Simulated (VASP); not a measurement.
# KNbO3 (P4mm) in VASP: single point with TPSS

Aim: the single point of KNbO3 with TPSS.

All numbers are computed with VASP 6.6.1; they aren't measurements. Logs are shortened: lines on timing, memory, paths and dates and some standing lists are left out, and cuts for length are marked.

## Step 1: The cell of the first run

It takes space group P4mm (No. 99, tetragonal). The conventional cell has a = 3.996 Å, b = 3.996 Å, c = 4.063 Å, α = 90.00°, β = 90.00°, γ = 90.00°. Within 2.5 Å of Nb (site symmetry 4mm) lie 6 O at 1.85 to 2.21 Å. Within 3.7 Å of K (site symmetry 4mm) lie 12 O at 2.79 to 2.91 Å and 8 Nb at 3.44 to 3.52 Å. O (site symmetry 2mm) has 2 Nb at 2.00 Å and 4 K at 2.79 to 2.91 Å and 8 O at 2.83 to 2.86 Å within 3.0 Å. O (site symmetry 4mm) has 2 Nb at 1.85 to 2.21 Å within 2.5 Å.

## Step 2: Single point, TPSS

Contents of INCAR:

```
SYSTEM = KNbO3
ALGO = Normal
EDIFF = 1E-6
EFERMI = MIDGAP
ENCUT = 580
GGA_COMPAT = .FALSE.
ISIF = 2
ISMEAR = 0
LASPH = .TRUE.
LCHARG = .FALSE.
LMIXTAU = .TRUE.
LREAL = .FALSE.
LWAVE = .FALSE.
METAGGA = TPSS
NELM = 120
PREC = Accurate
SIGMA = 0.03
```

Contents of KPOINTS:

```
k-points
0
Gamma
  6 6 6
```

Contents of POSCAR:

```
KNbO3
1.0
    3.9960000000      0.0000000000      0.0000000000
    0.0000000000      3.9960000000      0.0000000000
    0.0000000000      0.0000000000      4.0630000000
Nb K O
1 1 3
Direct
    0.5000000000      0.5000000000      0.5000000000
    0.0000000000      0.0000000000      0.0180000000
    0.0000000000      0.5000000000      0.5400000000
    0.5000000000      0.0000000000      0.5400000000
    0.5000000000      0.5000000000      0.0440000000
```

Potentials or basis: VASP PAW PBE potentials, release 64 (Nb_sv, K_sv, O).

The run is started by

```
$ cat potpaw_PBE.64/Nb_sv/POTCAR potpaw_PBE.64/K_sv/POTCAR potpaw_PBE.64/O/POTCAR > POTCAR
$ mpirun -np 1 vasp_std > vasp.out
```

OUTCAR:

```text
SYSTEM = KNbO3
   EDIFF = 1E-6
   EFERMI = MIDGAP
   ENCUT = 580
   ISIF = 2
   ISMEAR = 0
   LASPH = .TRUE.
   LREAL = .FALSE.
   METAGGA = TPSS
   NELM = 120
   PREC = Accurate

 Found     40 irreducible k-points:

 Following reciprocal coordinates:
            Coordinates               Weight
  0.000000  0.000000  0.000000      1.000000
  0.166667  0.000000  0.000000      4.000000
  0.333333  0.000000  0.000000      4.000000
  0.500000  0.000000  0.000000      2.000000
  0.166667  0.166667  0.000000      4.000000
  0.333333  0.166667  0.000000      8.000000
   k-points           NKPTS =     40   k-points in BZ     NKDIM =     40   number of bands    NBANDS=     24
   number of dos      NEDOS =    301   number of ions     NIONS =      5
   total plane-waves  NPLWV =  32768
   dimension x,y,z NGX =    32 NGY =   32 NGZ =   32
   dimension x,y,z NGXF=    64 NGYF=   64 NGZF=   64
   ions per type =               1   1   3
   NGX,Y,Z   is equivalent  to a cutoff of  13.31, 13.31, 13.09 a.u.
   NGXF,Y,Z  is equivalent  to a cutoff of  26.63, 26.63, 26.19 a.u.
 SYSTEM =  KNbO3
   PREC   = accura    normal or accurate (medium, high low for compatibility)
   ISTART =      0    job   : 0-new  1-cont  2-samecut
   ICHARG =      2    charge: 1-file 2-atom 10-const
   ISPIN  =      1    spin polarized calculation?
   LNONCOLLINEAR =      F non collinear calculations
   LSORBIT =      F    spin-orbit coupling
   LASPH  =      T    aspherical Exc in radial PAW
   ENCUT  =  580.0 eV  42.63 Ry    6.53 a.u.   7.85  7.85  7.98*2*pi/ulx,y,z
   NELM   =    120;   NELMIN=  2; NELMDL= -5     # of ELM steps
   EDIFF  = 0.1E-05   stopping-criterion for ELM
   LREAL  =      F    real-space projection
   EDIFFG = 0.1E-04   stopping-criterion for IOM
   NSW    =      0    number of steps for IOM
   IBRION =     -1    ionic relax: 0-MD 1-quasi-New 2-CG
   NFREE  =      0    steps in history (QN), initial steepest desc. (CG)
   ISIF   =      2    stress and relaxation
   ISYM   =      2    0-nonsym 1-usesym 2-fastsym
   POTIM  = 0.5000    time-step for ionic-motion
   TEBEG  =    0.0;   TEEND  =   0.0 temperature during run

   SCALEE = 1.0000    scale energy and forces
   PSTRESS=    0.0 pullay stress
   NELECT =      40.0000    total number of electrons
   NUPDOWN=      -1.0000    fix difference up-down
   EMIN   =  10.00;   EMAX   =-10.00  energy-range for DOS
   EFERMI =   0.00;   METHOD = MIDGAP
   ISMEAR =     0;   SIGMA  =   0.03  broadening in eV -4-tet -1-fermi 0-gaus
   EFERMI_NEDOS =   21; number of points for ismear=-14 and -15
   IALGO  =     38    algorithm
   IMIX   =      4    mixing-type and parameters
     AMIX     =   0.40;   BMIX     =  1.00
     AMIX_MAG =   1.60;   BMIX_MAG =  1.00
  volume/ion in A,a.u.               =      12.98        87.56
  Fermi-wavevector in a.u.,A,eV,Ry     =   1.393356  2.633062 26.414925  1.941442
  Thomas-Fermi vector in A             =   2.517010
   LORBIT       =      0    0 simple, 1 ext, 2 COOP (PROOUT), +10 PAW based schemes
   METAGGA = TPSS    functional components
   LHFCALC =     F    Hartree Fock is set to
   AEXX    =    0.0000 exact exchange contribution
   IVDW    =     0    specifies the selected vdW correction
   LEPSILON=     F    determine dielectric tensor
   LRPA    =     F    only Hartree local field effects (RPA)

   CSHIFT  =0.1000    complex shift for real part using Kramers Kronig

   OMEGAMAX=  -1.0    maximum frequency
 non-spin polarized calculation
 Gauss-broadening in eV      SIGMA  =   0.03
  energy-cutoff  :      580.00
  volume of cell :       64.88
 maximum number of plane-waves:      2080
 NGX is ok and might be reduce to    32
   NGX = 15   NGY = 15   NGZ = 15

 number of electron      39.9999992 magnetization

 Free energy of the ion-electron system (eV)
  ---------------------------------------------------
  ext. energy  EPLUGINS =         0.00000000
  ---------------------------------------------------
  free energy    TOTEN  =       -60.58638088 eV

  energy without entropy =      -60.58638088  energy(sigma->0) =      -60.58638088

 E-fermi :   3.9888     XC(G=0): -11.0351

 val. band max:        3.1700978590   @ k =   0.5000   0.5000   0.5000
 cond. band min:       4.8074310053   @ k =   0.0000   0.0000   0.0000
 fundamental gap:      1.6373331463
 Fermi energy:         3.9887644321

 k-point     1 :       0.0000    0.0000    0.0000
  band No.  band energies     occupation
      1     -52.3803      2.00000
      2     -28.2742      2.00000
      3     -28.1552      2.00000
      4     -28.1552      2.00000
      5     -24.7287      2.00000
      6     -14.5961      2.00000
[... 16 lines left out ...]
     23       5.4694      0.00000
     24       8.8574      0.00000

 k-point     2 :       0.1667    0.0000    0.0000
  band No.  band energies     occupation
      1     -52.3796      2.00000
      2     -28.2730      2.00000
      3     -28.1928      2.00000
      4     -28.1540      2.00000
      5     -24.7219      2.00000
      6     -14.5493      2.00000
[... 16 lines left out ...]
     23       5.8118      0.00000
     24       8.9207      0.00000

 k-point     3 :       0.3333    0.0000    0.0000
  band No.  band energies     occupation
      1     -52.3784      2.00000
      2     -28.2717      2.00000
      3     -28.2653      2.00000
      4     -28.1516      2.00000
      5     -24.7084      2.00000
      6     -14.5444      2.00000
[... 16 lines left out ...]
     23       6.8983      0.00000
     24       8.9104      0.00000

 k-point     4 :       0.5000    0.0000    0.0000
  band No.  band energies     occupation
      1     -52.3778      2.00000
      2     -28.3028      2.00000
      3     -28.2690      2.00000
      4     -28.1504      2.00000
      5     -24.7018      2.00000
      6     -14.5579      2.00000
[... 16 lines left out ...]
     23       7.5222      0.00000
     24       8.8861      0.00000

 k-point     5 :       0.1667    0.1667    0.0000
  band No.  band energies     occupation
      1     -52.3790      2.00000
      2     -28.2718      2.00000
      3     -28.1920      2.00000
      4     -28.1907      2.00000
      5     -24.7161      2.00000
      6     -14.4796      2.00000
[... 16 lines left out ...]
     23       6.0861      0.00000
     24       9.3200      0.00000

 k-point     6 :       0.3333    0.1667    0.0000
  band No.  band energies     occupation
      1     -52.3778      2.00000
      2     -28.2705      2.00000
      3     -28.2636      2.00000
      4     -28.1885      2.00000
      5     -24.7048      2.00000
      6     -14.4474      2.00000
[... 16 lines left out ...]
     23       7.0665      0.00000
     24       9.4012      0.00000

 [... further k-points ...]
[... 5 lines left out ...]
  --------------------------------------------------------------------------------------
  -------------------------------------------------------------------------------------
  Total        0.5828922      0.5828922      1.6049579      0.0000000     -0.0000000      0.0000000
  in kB       14.3946473     14.3946473     39.6347787      0.0000000     -0.0000000      0.0000000
  external PRESSURE =      22.8080245 kB  Pullay stress =       0.0000000 kB

 VOLUME and BASIS-vectors are now :
 -----------------------------------------------------------------------------
  energy-cutoff  :      580.00
  volume of cell :       64.88
      direct lattice vectors                 reciprocal lattice vectors
     3.996000000  0.000000000  0.000000000     0.250250250  0.000000000  0.000000000
     0.000000000  3.996000000  0.000000000     0.000000000  0.250250250  0.000000000
     0.000000000  0.000000000  4.063000000     0.000000000  0.000000000  0.246123554

 POSITION                                       TOTAL-FORCE (eV/Angst)
 -----------------------------------------------------------------------------------
      1.99800      1.99800      2.03150        -0.000000      0.000000      0.355693
      0.00000      0.00000      0.07313        -0.000000     -0.000000     -0.016155
      0.00000      1.99800      2.19402         0.000000     -0.000000     -0.010738
      1.99800      0.00000      2.19402        -0.000000     -0.000000     -0.010738
      1.99800      1.99800      0.17877        -0.000000     -0.000000     -0.318061
 -----------------------------------------------------------------------------------
    total drift:                                0.000000     -0.000000      0.000632

  FREE ENERGIE OF THE ION-ELECTRON SYSTEM (eV)
  ---------------------------------------------------
  free  energy   TOTEN  =       -60.5863808848 eV

  energy  without entropy=      -60.5863808848  energy(sigma->0) =      -60.58638088
```

Wall time 3.5 min (1 thread of AMD EPYC 9R45 (Zen 5), shared host); peak memory 0.2 GiB.

Results:

* Free energy: -60.5864 eV
* Pressure: 2.3 GPa
* Largest force: 0.356 eV/Å
* Band gap on the k mesh: 1.64 eV (least direct gap 2.51 eV)

Forces in eV/Å, atoms in the order of the input:
```
Nb   0.000  0.000  0.356
K    0.000  0.000 -0.016
O    0.000  0.000 -0.011
O    0.000  0.000 -0.011
O    0.000  0.000 -0.318
```

Caveat: the PAW data sets were made with another functional, which shifts forces and pressure a little.
